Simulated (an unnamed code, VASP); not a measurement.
# One calculation of Au, two programs

The input POSCAR:

```
Au
1.0
    0.0000000000      1.9647922186      1.9647922186
    1.9647922186      0.0000000000      1.9647922186
    1.9647922186      1.9647922186      0.0000000000
Au
1
Direct
    0.0000000000      0.0000000000      0.0000000000
```

File INCAR.step1:

```
SYSTEM = Au
  PREC = Accurate
  ENCUT = 600
  ISMEAR = 0
  SIGMA = 0.1
  LREAL = .False.
  LASPH = .True.
  NELM = 80
  GGA = PE
  ALGO = Normal
  EDIFF = 1E-4
  LWAVE = .True.
  LCHARG = .False.
```

File INCAR.step2:

```
SYSTEM = Au
  PREC = Accurate
  ENCUT = 600
  EDIFF = 1E-7
  ISMEAR = 0
  SIGMA = 0.1
  LREAL = .False.
  LASPH = .True.
  NELM = 80
  ALGO = Normal
  ISIF = 3
  LWAVE = .False.
  LCHARG = .False.
  METAGGA = R2SCAN
  LMIXTAU = .True.
  IBRION = 2
  NSW = 80
  EDIFFG = -0.05
  ISTART = 1
```

File KPOINTS:

```
regular mesh
0
Gamma
  8 8 8
  0 0 0
```

Input for the unnamed code:

```yaml
crystal:
  lattice:
    - [0.0, 1.9647922186, 1.9647922186]
    - [1.9647922186, 0.0, 1.9647922186]
    - [1.9647922186, 1.9647922186, 0.0]
  atoms:
    - { symbol: Au, position: [0.0, 0.0, 0.0] }
basis:
  ecutwfc: 500
kpoints:
  mp_grid: { grid: [8, 8, 8] }
hamiltonian:
  xc: r2scan
scf:
  occupations: { method: gaussian, width: 0.1 }
output:
  forces: true
  stress: true
  eigenvalues: true
relax:
  adjacent_minimum: "off"
  f_tol: 0.05
  max_steps: 60
  cell: { stress_tol: 0.5 }
```

Alike in both runs: task relaxation of cell and atoms; functional r2SCAN; k mesh 8 × 8 × 8; occupations gaussian, width 0.1 eV; no spin polarisation.

|  | VASP | unnamed code |
| --- | --- | --- |
| version | VASP 6.6.1 | unnamed code |
| potentials or method | VASP PAW PBE potentials, release 64 (Au), cutoff 600 eV | scalar-relativistic, plane waves, PAW |
| valence electrons in the cell | 11 | 19 |

The unnamed code gave:

- gap on the k mesh at the Fermi level, each at its own relaxed structure (eV): none
- relaxed volume (Å³/atom): 17.59
- relaxed cell length with the largest relative difference (Å): 2.919

**Question.** Which values does VASP return?

**Answer.** gap on the k mesh at the Fermi level, each at its own relaxed structure (eV): none; relaxed volume (Å³/atom): 17.66; relaxed cell length with the largest relative difference (Å): 2.923.

VASP's potentials were made for PBE, not for r2SCAN. A gap of «none» marks a metal or a gap that the smearing closes. VASP's potentials hold 11 valence electrons a cell and the unnamed code's 19, so a difference there can come from the potentials and not from the codes.

Neither program's run includes spin-orbit coupling. Noted on VASP's run: the volume moved by over 15 %.

How long it took:

- unnamed code: 2.1 s of wall time on 1 thread of an AMD EPYC 9R45 (Zen 5), started by `dft run input.yaml --threads 1 --pin off --max-ram 2560MiB --backend cpu --events-out ev --progress --plain --runs-dir out`.

Each run was timed once on a shared host, so it is rough. The unnamed code's time covers its whole relaxation, of 4 steps. The unnamed code was a development build.
